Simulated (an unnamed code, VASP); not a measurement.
# Ni2O: VASP beside the unnamed code

```
Ni O
1.0
     4.06950    0.00000    0.00000
     0.00000    4.06950    0.00000
     0.00000    0.00000    3.75939
Ni O
4 2
Cartesian
  0.0000 0.0000 0.0000
  2.0347 2.0347 0.0000
  0.0000 2.0347 1.8797
  2.0347 0.0000 1.8797
  0.0000 2.0347 3.7594
  2.0347 0.0000 0.0000
```

Alike in both runs: functional PBE; k mesh 6 × 6 × 4; occupations gaussian, width 0.1 eV; collinear spin.

The unnamed code relaxed the structure, and its values are those at the end. VASP's run is a single point on that final structure, the one shown.

```csv
,VASP,unnamed code
version,VASP 6.6.1,unnamed code
potentials or method,"VASP PAW PBE potentials, release 64 (Ni_sv_GW, O)","scalar-relativistic, plane waves, PAW"
plane-wave cutoff (eV),700,420
valence electrons in the cell,84,84
```

```tsv
	VASP	unnamed code	unnamed code less VASP
gap on the k mesh at the Fermi level (eV)	none	none	-
pressure (GPa)	-0.5	0.1	+0.61
net moment per atom (μB)	0.47	0.48	+0.001
size of the moment on the site where the two differ most (μB)	0.79	0.76	-0.022
```

Site moments also hang on the region over which each program counts them. A gap of «none» marks a metal or a gap that the smearing closes. With one functional, cell and mesh, what is left measures potentials, basis and numerics. The unnamed code's warnings: cell relax basis refresh.

The k mesh is coarse, so the values compare programs but aren't converged.

Time and hardware:

|  | VASP | unnamed code |
| --- | --- | --- |
| wall time | not given | 254 s |
| run on | 1 core | 1 thread |
| processor | Intel Xeon Platinum 8259CL (Skylake/Cascade Lake) | Intel Xeon 6975P-C (Granite Rapids) |
| launch command | `mpirun -np 1 vasp_std > vasp.out` | `dft run input.yaml --threads 1 --pin off --max-ram 2560MiB --backend cpu --events-out ev --progress --plain --runs-dir out` |

Each time is that of a single run on a shared host, so it is rough. The unnamed code's time covers its whole relaxation, of 25 steps. The unnamed code was a development build.
